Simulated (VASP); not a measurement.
Input of a VASP 6.6.1 run:

File INCAR:

```
SYSTEM = ScAl3
PREC = Accurate
ENCUT = 500
EDIFF = 1E-6
ISMEAR = -1
SIGMA = 0.15
LREAL = .FALSE.
LASPH = .TRUE.
NELM = 120
ALGO = Normal
ISIF = 2
LWAVE = .FALSE.
LCHARG = .FALSE.
GGA = CA
NBANDS = 18
GGA_COMPAT = .FALSE.
```

Contents of KPOINTS:

```
regular mesh
0
G
  4 4 4
  0 0 0
```

The input POSCAR:

```
ScAl3
1.0
   -2.0127950000      2.0127950000      4.4231960000
    2.0127950000     -2.0127950000      4.4231960000
    2.0127950000      2.0127950000     -4.4231960000
Sc Al
1 3
Direct
    0.0000000000      0.0000000000      0.0000000000
    0.7500000000      0.2500000000      0.5000000000
    0.2500000000      0.7500000000      0.5000000000
    0.5000000000      0.5000000000      0.0000000000
```

Potentials or basis: VASP PAW LDA potentials, release 64 (Sc_sv, Al).

Run with:

```bash
$ cat potpaw_LDA.64/Sc_sv/POTCAR potpaw_LDA.64/Al/POTCAR > POTCAR
$ mpirun -np 1 vasp_std > vasp.out
```

(1) Predict the band gap on the k mesh.

(2) Predict the pressure.

## Answers

(1) zero (bands 10 and 11 overlap by 1.22 eV).

(2) -4.5 GPa.

Caveat: the k points lie up to 0.43 Å⁻¹ apart, too coarse for converged energies and pressures of a metal.

Cost: the LDA single point behind this (4 atoms in its input) took 24 s of wall time on one MPI rank of Intel Xeon 8481C. The host was shared with other jobs.
